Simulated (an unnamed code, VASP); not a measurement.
**Be3CdO4 in VASP and in the unnamed code**

```
CELL_PARAMETERS angstrom
4.57675 0.00000 0.00000
-2.28837 3.96358 0.00000
0.00000 0.00000 8.78255
ATOMIC_POSITIONS crystal
Be 0.00000 0.00000 0.00000
Be 0.66667 0.33333 0.93108
Be 0.33333 0.66667 0.06892
Be 0.00000 0.00000 0.50000
Be 0.33333 0.66667 0.43108
Be 0.66667 0.33333 0.56892
Cd 0.33333 0.66667 0.75000
Cd 0.66667 0.33333 0.25000
O 0.66530 0.66530 0.00000
O 0.00000 0.33470 0.00000
O 0.33470 0.00000 0.00000
O 0.66530 0.66530 0.50000
O 0.00000 0.33470 0.50000
O 0.33470 0.00000 0.50000
O 0.66667 0.33333 0.75000
O 0.33333 0.66667 0.25000
```

Alike in both runs: task single point; functional PBE; k mesh 3 × 3 × 2; occupations gaussian, width 0.1 eV; no spin polarisation.

|  | VASP | unnamed code |
| --- | --- | --- |
| version | VASP 6.6.1 | unnamed code |
| potentials or method | VASP PAW PBE potentials, release 64 (Be, Cd, O) | scalar-relativistic, plane waves, PAW |
| plane-wave cutoff (eV) | 520 | 420 |
| valence electrons in the cell | 84 | 100 |

The unnamed code gave:

| Item | Value |
| --- | --- |
| gap on the k mesh at the Fermi level (eV) | 0.55 |
| least direct gap on the mesh (eV) | 0.55 |
| pressure (GPa) | 0.0 |
| traceless stress, the component that is largest in VASP (GPa) | -0.08 |
| rms of the force components (eV/Å) | 0.003 |

Problem. Which values does VASP return?

Solution. gap on the k mesh at the Fermi level (eV): 0.53; least direct gap on the mesh (eV): 0.53; pressure (GPa): 0.3; traceless stress, the component that is largest in VASP (GPa): -0.06; rms of the force components (eV/Å): 0.007.

Atom by atom the forces differ by 0.005 eV/Å (rms over components). VASP's potentials hold 84 valence electrons a cell and the unnamed code's 100, so a difference there can come from the potentials and not from the codes.

The k mesh is coarse, so the values compare programs but aren't converged.

Time and hardware:

|  | VASP | unnamed code |
| --- | --- | --- |
| wall time | not given | 2.6 s |
| run on | 1 core | 1 thread |
| processor | AMD EPYC 7571 | Intel Xeon 6975P-C (Granite Rapids) |
| launch command | `mpirun -np 1 vasp_std > vasp.out` | `dft run input.yaml --threads 1 --pin off --max-ram 2560MiB --backend cpu --events-out ev --progress --plain --runs-dir out` |

Each time is that of a single run on a shared host, so it is rough. A run may also have computed things that aren't shown. The unnamed code was a development build.
